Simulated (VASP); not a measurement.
Set up this calculation in VASP 6.6.1, as the native input.

```
Task                   : single point
Functional             : PBEsol
Potentials or basis    : VASP PAW PBE potentials, release 64 (Mo_sv, S)
Cutoff                 : 520 eV
k mesh                 : 12 × 12 × 2
Occupations            : methfessel-paxton, width 0.131 eV
Spin                   : no spin polarisation
Dipole correction      : no
Further INCAR settings : ALGO = Normal; EDIFF = 1e-07; NBANDS = 35
```

The structure of MoS2 lies in POSCAR:

```
MoS2
1.0
    3.1731000000      0.0000000000      0.0000000000
   -1.5865500000      2.7479852087      0.0000000000
    0.0000000000      0.0000000000     12.4446000000
Mo S
2 4
Direct
    0.3333333333      0.6666666667      0.2500000000
    0.6666666667      0.3333333333      0.7500000000
    0.3333333333      0.6666666667      0.6259932117
    0.6666666667      0.3333333333      0.1259932117
    0.3333333333      0.6666666667      0.8740067883
    0.6666666667      0.3333333333      0.3740067883
```

These files were run (other wordings do the same):

INCAR

```
PREC = Accurate
ENCUT = 520
EDIFF = 1E-7
ISMEAR = 1
SIGMA = 0.131
LREAL = F
LASPH = T
NELM = 60
ALGO = Normal
ISIF = 2
LWAVE = F
LCHARG = F
GGA = PS
NBANDS = 35
```

KPOINTS

```
Automatic mesh
0
Gamma
  12 12 2
```

Potentials or basis: VASP PAW PBE potentials, release 64 (Mo_sv, S).

Run with:

```sh
$ cat potpaw_PBE.64/Mo_sv/POTCAR potpaw_PBE.64/S/POTCAR > POTCAR
$ mpirun -np 1 vasp_std > vasp.out
```

Results of the run:

```
Pressure               : -1.3 GPa
Largest force          : 0.093 eV/Å
Band gap on the k mesh : 0.92 eV (least direct gap 1.62 eV)
```

Caveat: the PAW data sets were made with another functional, which shifts forces and pressure a little; this functional lacks dispersion, which binds layers or chains, so the pressure and a relaxed spacing across them are unreliable.

Wall time 94 s on 1 thread of Intel(R) Xeon(R) Platinum 8488C (Sapphire Rapids), on a shared host, peak memory 0.28 GiB.
